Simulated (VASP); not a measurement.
# In16HO24 (a cell with a defect) in VASP: single point with PBE0

Aim: the single point of In16HO24 (a cell with a defect) with PBE0.

Program: VASP 6.6.1. These are calculated values, not measurements. Logs are shortened: lines on timing, memory, paths and dates and some standing lists are left out, and cuts for length are marked.

### Step 1. The cell of the first run

The cell holds a defect, 41 atoms: a = 8.910 Å, b = 8.910 Å, c = 8.910 Å, α = 109.47°, β = 109.47°, γ = 109.47°.

### Step 2. Single point, PBE0

Contents of POSCAR:

```
In16HO24
1.0
   -5.1442825100      5.1442825100      5.1442825100
    5.1442825100     -5.1442825100      5.1442825100
    5.1442825100      5.1442825100     -5.1442825100
In O H
16 24 1
Direct
    0.2849351300      0.5310491100      0.7505685400
    0.7164868900      0.4642254800      0.2500865400
    0.0039957300      0.5009850100      0.0020553400
   -0.0015599800     -0.0007882000      0.4998328700
    0.7533412300      0.2834248500      0.5343159000
    0.2462670400      0.7122041300      0.4652739100
    0.7882271000      0.0349542800      0.7531310100
    0.2159658600      0.9651212100      0.2490977200
    0.5339708300      0.7467878200      0.2820517700
    0.7507522500      0.7814869900      0.0336282300
    0.5009827900     -0.0021032800     -0.0023245100
    0.5002235200      0.4942593000      0.4998744800
    0.2512502200      0.2147540000      0.9669865200
    0.4670691500      0.2453498100      0.7163487400
    0.9671071800      0.2480437800      0.2169815100
    0.0349555000      0.7484076000      0.7842430600
    0.5401262600      0.7675117700      0.5433720900
    0.7738246900      0.5426365100      0.5369442600
    0.5092244700      0.2341416600      0.9641679400
    0.7721726600      0.7254549400      0.2638060600
    0.2290019200      0.4547320900      0.4639819400
    0.2741071900      0.0062466400      0.0448315800
    0.4561320500      0.4607973900      0.2285029400
    0.9570261100      0.7270304700      0.9924771200
    0.7356785600      0.2253034800      0.2715537100
    0.9637704800      0.5058129600      0.2357906900
    0.2294634000      0.9596334300      0.5037833400
    0.0461870600      0.2716853600      0.0094236600
    0.0392027000      0.4909492600      0.7656199700
    0.7297155700      0.9898017400      0.9560904300
    0.2737460500      0.7344820300      0.2301609400
    0.9930627200      0.9546121000      0.7289194000
    0.7336872900      0.2694607800      0.7750754100
    0.2638004100      0.7694575900      0.7278398000
    0.2291269700      0.2697133700      0.7361741400
    0.4931041000      0.7633722300      0.0366759200
    0.0082156700      0.0433193200      0.2726176300
    0.7647208100      0.0349482100      0.4932491300
    0.5447950200      0.5331879800      0.7724699600
    0.4646911400      0.2247586300      0.4566799200
    0.5021975400      0.9729636700      0.6417322200
```

Contents of INCAR.step1:

```
SYSTEM = In16HO24
PREC = Accurate ; ENCUT = 520
EDIFF = 1E-5 ; ISMEAR = -1
SIGMA = 0.01 ; LREAL = Auto
LASPH = .True. ; NELM = 120
ALGO = Normal ; ISIF = 2
LWAVE = .True. ; NBANDS = 202
GGA = PE ; NELECT = 354.0
GGA_COMPAT = .False.
```

Contents of INCAR.step2:

```
SYSTEM = In16HO24
PREC = Accurate ; ENCUT = 520
EDIFF = 1E-6 ; ISMEAR = -1
SIGMA = 0.01 ; LREAL = Auto
LASPH = .True. ; NELM = 120
ALGO = Normal ; ISIF = 2
LWAVE = .False. ; LCHARG = .True.
GGA = PE ; LHFCALC = .True.
AEXX = 0.25 ; PRECFOCK = Fast
LELF = .True. ; LVHAR = .True.
NBANDS = 202 ; ISTART = 1
NELECT = 354.0 ; GGA_COMPAT = .False.
```

Contents of KPOINTS:

```
Automatic mesh
0
Gamma
  1 1 1
  0 0 0
```

Potentials or basis: VASP PAW PBE potentials, release 64 (In_d, O, H).

The run is started by

```bash
> cat potpaw_PBE.64/In_d/POTCAR potpaw_PBE.64/O/POTCAR potpaw_PBE.64/H/POTCAR > POTCAR
> cp INCAR.step1 INCAR
> mpirun -np 1 vasp_gam > vasp.out
> cp INCAR.step2 INCAR
> mpirun -np 1 vasp_gam > vasp.out
```

OUTCAR:

```text
SYSTEM = In16HO24
   PREC = Accurate
   ENCUT = 520
   EDIFF = 1E-6
   ISMEAR = -1
   LREAL = Auto
   LASPH = .True.
   NELM = 120
   ISIF = 2
   GGA = PE
   LHFCALC = .True.
   AEXX = 0.25
   PRECFOCK = Fast
   ISTART = 1
   NELECT = 354.0

 ion  position               nearest neighbor table
   1  0.285  0.531  0.751-  29 2.16  35 2.16  36 2.23  21 2.24  39 2.25  34 2.26  12 3.40  11 3.40
                            10 3.41   6 3.42  16 3.43  14 3.43   4 3.88   3 3.88   9 3.89   5 3.89
   2  0.716  0.464  0.250-  20 2.16  26 2.16  19 2.23  18 2.23  23 2.25  25 2.26  12 3.40  11 3.40
                             9 3.41   5 3.41  13 3.41  15 3.42   6 3.88   4 3.90  14 3.90   3 3.91
   3  0.004  0.501  0.002-  33 2.19  31 2.20  29 2.21  24 2.21  28 2.21  26 2.22   6 3.38   8 3.39
                            16 3.39   7 3.40   5 3.41  15 3.41   9 3.86   1 3.88  13 3.89  10 3.89
   4  0.998  0.999  0.500-  27 2.19  38 2.19  37 2.21  35 2.21  20 2.22  32 2.22   7 3.38   9 3.39
                            10 3.40  13 3.41   8 3.42  14 3.42   5 3.86  15 3.87   1 3.88   2 3.90
   5  0.753  0.283  0.534-  25 2.16  38 2.16  29 2.23  40 2.25  18 2.25  33 2.25  12 3.38  16 3.41
                             2 3.41   3 3.41   7 3.43  14 3.44   4 3.86  15 3.89   1 3.89  11 3.91
   6  0.246  0.712  0.465-  34 2.16  41 2.17  27 2.18  26 2.21  21 2.24  31 2.25  17 2.30   3 3.38
                            15 3.40   1 3.42   8 3.44  12 3.44   9 3.45   2 3.88  11 3.88  16 3.88
   7  0.788  0.035  0.753-  30 2.16  41 2.19  17 2.20  32 2.22  28 2.24  38 2.25  33 2.26   4 3.38
                            13 3.40   3 3.40  15 3.40   5 3.43   9 3.46  11 3.88  14 3.89  16 3.90
   8  0.216  0.965  0.249-  22 2.16  40 2.16  37 2.23  24 2.24  31 2.25  27 2.25   3 3.39  16 3.41
                            10 3.41   4 3.42  14 3.42   6 3.44  12 3.86  15 3.89  13 3.89  11 3.91
   9  0.534  0.747  0.282-  36 2.16  31 2.16  23 2.23  38 2.25  20 2.25  17 2.25   4 3.39   2 3.41
[... 37 lines left out ...]
  39  0.545  0.533  0.772-  10 2.17  12 2.21  14 2.24   1 2.25
  40  0.465  0.225  0.457-   8 2.16  12 2.19   5 2.25  14 2.25
  41  0.502  0.973  0.642-   6 2.17   7 2.19  14 2.45

  LATTYP: Found a body centered cubic cell.
 ALAT       =    10.2885650200

  Lattice vectors:

 A1 = (  -5.1442825100,   5.1442825100,   5.1442825100)
 A2 = (   5.1442825100,  -5.1442825100,   5.1442825100)
 A3 = (   5.1442825100,   5.1442825100,  -5.1442825100)

Analysis of symmetry for initial positions (statically):
=====================================================================
 Subroutine PRICEL returns:
 Original cell was already a primitive cell.

 Routine SETGRP: Setting up the symmetry group for a
 body centered cubic supercell.

 Subroutine GETGRP returns: Found  1 space group operations
 (whereof  1 operations were pure point group operations)
 out of a pool of 48 trial point group operations.

The static configuration has the point symmetry C_1 .

Analysis of symmetry for dynamics (positions and initial velocities):
=====================================================================
 Subroutine PRICEL returns:
 Original cell was already a primitive cell.

 Routine SETGRP: Setting up the symmetry group for a
 body centered cubic supercell.

 Subroutine GETGRP returns: Found  1 space group operations
 (whereof  1 operations were pure point group operations)
 out of a pool of 48 trial point group operations.

The dynamic configuration has the point symmetry C_1 .

 Subroutine INISYM returns: Found  1 space group operations
 (whereof  1 operations are pure point group operations),
 and found     1 'primitive' translations

----------------------------------------------------------------------------------------

                                     Primitive cell

  volume of cell :     544.5458

  direct lattice vectors                    reciprocal lattice vectors
    -5.144282510  5.144282510  5.144282510     0.000000000  0.097195284  0.097195284
     5.144282510 -5.144282510  5.144282510     0.097195284  0.000000000  0.097195284
     5.144282510  5.144282510 -5.144282510     0.097195284  0.097195284  0.000000000

  length of vectors
     8.910158676  8.910158676  8.910158676     0.137454889  0.137454889  0.137454889

  position of ions in fractional coordinates (direct lattice)
     0.284935130  0.531049110  0.750568540
     0.716486890  0.464225480  0.250086540
     0.003995730  0.500985010  0.002055340
     0.998440020  0.999211800  0.499832870
     0.753341230  0.283424850  0.534315900
     0.246267040  0.712204130  0.465273910
[... 33 lines left out ...]
     0.464691140  0.224758630  0.456679920
     0.502197540  0.972963670  0.641732220

  ion indices of the primitive-cell ions
   primitive index   ion index
                 1           1
                 2           2
                 3           3
                 4           4
                 5           5
                 6           6
[... 33 lines left out ...]
                40          40
                41          41

----------------------------------------------------------------------------------------

 KPOINTS: Automatic mesh

Automatic generation of k-mesh.
 Grid dimensions read from file:
 generate k-points for:    1    1    1

 Generating k-lattice:

  Cartesian coordinates                     Fractional coordinates (reciprocal lattice)
     0.000000000  0.097195284  0.097195284     1.000000000  0.000000000  0.000000000
     0.097195284  0.000000000  0.097195284     0.000000000  1.000000000  0.000000000
     0.097195284  0.097195284  0.000000000     0.000000000  0.000000000  1.000000000

  Length of vectors
     0.137454889  0.137454889  0.137454889

  Shift w.r.t. Gamma in fractional coordinates (k-lattice)
     0.000000000  0.000000000  0.000000000

 Subroutine IBZKPT returns following result:
 ===========================================

 Found      1 irreducible k-points:

 Following reciprocal coordinates:
            Coordinates               Weight
  0.000000  0.000000  0.000000      1.000000
   k-points           NKPTS =      1   k-points in BZ     NKDIM =      1   number of bands    NBANDS=    202
   number of dos      NEDOS =    301   number of ions     NIONS =     41
   total plane-waves  NPLWV = 343000
   dimension x,y,z NGX =    70 NGY =   70 NGZ =   70
   dimension x,y,z NGXF=   140 NGYF=  140 NGZF=  140
   ions per type =              16  24   1
   NGX,Y,Z   is equivalent  to a cutoff of  13.06, 13.06, 13.06 a.u.
   NGXF,Y,Z  is equivalent  to a cutoff of  26.12, 26.12, 26.12 a.u.
 SYSTEM =  In16HO24
   PREC   = accura    normal or accurate (medium, high low for compatibility)
   ISTART =      1    job   : 0-new  1-cont  2-samecut
   ICHARG =      0    charge: 1-file 2-atom 10-const
   ISPIN  =      1    spin polarized calculation?
   LNONCOLLINEAR =      F non collinear calculations
   LSORBIT =      F    spin-orbit coupling
   LASPH  =      T    aspherical Exc in radial PAW
   ENCUT  =  520.0 eV  38.22 Ry    6.18 a.u.  16.57 16.57 16.57*2*pi/ulx,y,z
   NELM   =    120;   NELMIN=  2; NELMDL=  0     # of ELM steps
   EDIFF  = 0.1E-05   stopping-criterion for ELM
   LREAL  =      T    real-space projection
   EDIFFG = 0.1E-04   stopping-criterion for IOM
   NSW    =      0    number of steps for IOM
   IBRION =     -1    ionic relax: 0-MD 1-quasi-New 2-CG
   NFREE  =      0    steps in history (QN), initial steepest desc. (CG)
   ISIF   =      2    stress and relaxation
   ISYM   =      3    0-nonsym 1-usesym 2-fastsym
   POTIM  = 0.5000    time-step for ionic-motion
   TEBEG  =    0.0;   TEEND  =   0.0 temperature during run
   PSTRESS=    0.0 pullay stress
   NELECT =     354.0000    total number of electrons
   NUPDOWN=      -1.0000    fix difference up-down
   EMIN   =  10.00;   EMAX   =-10.00  energy-range for DOS
   EFERMI =   0.00;   METHOD = LEGACY
   ISMEAR =    -1;   SIGMA  =   0.01  broadening in eV -4-tet -1-fermi 0-gaus
   EFERMI_NEDOS =   21; number of points for ismear=-14 and -15
   IALGO  =     38    algorithm
   IMIX   =      1    mixing-type and parameters
     AMIX     =   0.40;   BMIX     =  1.00
     AMIX_MAG =   1.60;   BMIX_MAG =  1.00
  volume/ion in A,a.u.               =      13.28        89.63
  Fermi-wavevector in a.u.,A,eV,Ry     =   1.418179  2.679970 27.364476  2.011232
  Thomas-Fermi vector in A             =   2.539332
   LORBIT       =      0    0 simple, 1 ext, 2 COOP (PROOUT), +10 PAW based schemes
   GGA     = PE    functional components
   LHFCALC =     T    Hartree Fock is set to
   PRECFOCK=fast      Normal, Fast or Accurate (Low or Medium for compatibility)
   ENCUT4O =  -1.0   cutoff for four orbital integrals eV
   NKREDX  =     1    reduce k-point grid by
   NKREDY  =     1    reduce k-point grid by
   NKREDZ  =     1    reduce k-point grid by
   AEXX    =    0.2500 exact exchange contribution
   HFSCREEN=    0.0000 screening length (either q_TF or 0.3 A-1)
   HFSCREENC=   0.0000 screening length for correlation (either q_TF or 0.3 A-1)
   ENCUTFOCK=  -1.0 apply spherical cutoff to Coloumb kernel
   IVDW    =     0    specifies the selected vdW correction
   LEPSILON=     F    determine dielectric tensor
   LRPA    =     F    only Hartree local field effects (RPA)
 non-spin polarized calculation
  energy-cutoff  :      520.00
  volume of cell :      544.55
 maximum number of plane-waves:      7314
 NGX is ok and might be reduce to    70
  NGX = 36; NGY = 36; NGZ = 36

 number of electron     353.9999985 magnetization

 Free energy of the ion-electron system (eV)
  ---------------------------------------------------
  ext. energy  EPLUGINS =         0.00000000
  ---------------------------------------------------
  free energy    TOTEN  =      -297.07797683 eV

  energy without entropy =     -297.07797683  energy(sigma->0) =     -297.07797683

 E-fermi :   4.9773     XC(G=0):  -8.5231

 val. band max:        4.6420704411   @ k =   0.0000   0.0000   0.0000
 cond. band min:       7.6439096839   @ k =   0.0000   0.0000   0.0000
 fundamental gap:      3.0018392428
 Fermi energy:         4.9772698578

 k-point     1 :       0.0000    0.0000    0.0000
  band No.  band energies     occupation
      1     -15.6697      2.00000
      2     -15.0826      2.00000
      3     -15.0764      2.00000
      4     -15.0157      2.00000
      5     -15.0106      2.00000
      6     -15.0060      2.00000
[... 181 lines left out ...]
    188      11.4134      0.00000
    189      11.4437      0.00000
 [bands above 189 left out]

------------------------ aborting loop because EDIFF is reached ----------------------------------------

  FORCE on cell =-STRESS in cart. coord.  units (eV):
  Direction    XX          YY          ZZ          XY          YZ          ZX
  --------------------------------------------------------------------------------------
  -------------------------------------------------------------------------------------
  Total       -6.6153909     -6.0807142     -6.0116811     -0.1929991      0.6282623      0.2332199
  in kB      -19.4639809    -17.8908409    -17.6877298     -0.5678473      1.8484902      0.6861859
  external PRESSURE =     -18.3475172 kB  Pullay stress =       0.0000000 kB

 VOLUME and BASIS-vectors are now :
 -----------------------------------------------------------------------------
  energy-cutoff  :      520.00
  volume of cell :      544.55
      direct lattice vectors                 reciprocal lattice vectors
    -5.144282510  5.144282510  5.144282510     0.000000000  0.097195284  0.097195284
     5.144282510 -5.144282510  5.144282510     0.097195284  0.000000000  0.097195284
     5.144282510  5.144282510 -5.144282510     0.097195284  0.097195284  0.000000000

 POSITION                                       TOTAL-FORCE (eV/Angst)
 -----------------------------------------------------------------------------------
      5.12722      2.59506      0.33652         0.005703     -0.017852      0.038223
     -0.01119      2.58422      4.78740         0.000039     -0.019092     -0.016805
      2.56723     -2.54608      2.58719        -0.020340     -0.059097     -0.050259
      2.57525      2.56731      7.70520        -0.067024      0.055120      0.028199
      0.33129      5.16605      2.58475         0.077342      0.050291     -0.080475
      4.79041     -0.00341      2.53715         0.081958      0.098238      0.207906
[... 33 lines left out ...]
      1.11501      3.58357      1.19743         0.065323     -0.008561      0.020952
      5.72301      0.87950      4.28739         0.136077      0.003350      0.000561
 -----------------------------------------------------------------------------------
    total drift:                                0.008983     -0.030126     -0.030273

  FREE ENERGIE OF THE ION-ELECTRON SYSTEM (eV)
  ---------------------------------------------------
  free  energy   TOTEN  =      -297.0779768312 eV

  energy  without entropy=     -297.0779768312  energy(sigma->0) =     -297.07797683
```

Wall time 53 min (1 thread of Intel Xeon 8259CL, shared host); peak memory 0.81 GiB.

Results:

| Property | Result |
| --- | --- |
| Free energy | -297.0780 eV |
| Largest force | 0.365 eV/Å |

Forces on the atoms (eV/Å):
```
In   0.006 -0.018  0.038
In   0.000 -0.019 -0.017
In  -0.020 -0.059 -0.050
In  -0.067  0.055  0.028
In   0.077  0.050 -0.080
In   0.082  0.098  0.208
In   0.026 -0.187 -0.128
In   0.047  0.093 -0.070
In   0.083  0.098 -0.074
In   0.024 -0.008  0.013
In  -0.074 -0.063  0.061
In   0.073 -0.054  0.103
In  -0.028  0.015  0.019
In  -0.169  0.069 -0.061
In  -0.024 -0.026 -0.012
In  -0.024  0.010  0.011
O   -0.349  0.070 -0.078
O   -0.104  0.063 -0.038
O    0.118  0.009 -0.079
O    0.036 -0.090 -0.039
O    0.054 -0.035 -0.012
O   -0.057 -0.056 -0.031
O   -0.118  0.023  0.048
O    0.052  0.040  0.091
O    0.029 -0.051  0.060
O   -0.052  0.072 -0.049
O    0.059 -0.310 -0.044
O   -0.038 -0.018 -0.062
O    0.031 -0.045  0.073
O    0.092  0.145 -0.016
O   -0.022 -0.056 -0.069
O    0.079  0.056  0.064
O    0.050  0.044  0.306
O    0.019  0.077 -0.138
O   -0.008  0.051  0.031
O   -0.055  0.028  0.055
O   -0.053 -0.083 -0.030
O   -0.026  0.064  0.033
O    0.051 -0.043 -0.086
O    0.065 -0.009  0.021
H    0.136  0.003  0.001
```

Levels at points of the mesh, in eV from the Fermi level:
```tsv
k point	band 174	band 175	band 176	band 177	band 178	band 179	band 180	band 181
(0.00, 0.00, 0.00)	-1.58	-1.56	-1.55	-0.34	2.67	6.05	6.09	6.16
```

Caveat: the k points lie up to 0.86 Å⁻¹ apart, too coarse for converged energies, forces and pressures; the cell carries a net charge on a neutralising background, which shifts energy and pressure; the cell is charged against a uniform background, so pressure and absolute levels hang on convention; the PAW data sets were made with another functional, which shifts forces and pressure a little; spin-orbit coupling is left out, which moves the levels of the heavy elements.
